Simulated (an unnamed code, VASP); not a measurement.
# Cs in VASP and in the unnamed code

```
Cs
1.0
    -2.75008    2.75008    4.09724
     2.75008   -2.75008    4.09724
     2.75008    2.75008   -4.09724
Cs
1
Direct
  0.00000 0.00000 0.00000
```

Alike in both runs: task single point; functional PBEsol; k mesh 6 × 6 × 6; occupations gaussian, width 0.1 eV; no spin polarisation.

|  | VASP | unnamed code |
| --- | --- | --- |
| version | VASP 6.6.1 | unnamed code |
| potentials or method | VASP PAW PBE potentials, release 64 (Cs_sv) | scalar-relativistic, plane waves, PAW |
| plane-wave cutoff (eV) | 500 | 420 |
| valence electrons in the cell | 9 | 9 |

|  | VASP | unnamed code | unnamed code less VASP |
| --- | --- | --- | --- |
| gap on the k mesh at the Fermi level (eV) | none | none | - |
| pressure (GPa) | -0.2 | -0.2 | +0.01 |

VASP's potentials were made for PBE, not for PBEsol. A gap of «none» marks a metal or a gap that the smearing closes.

Neither program's run includes spin-orbit coupling.
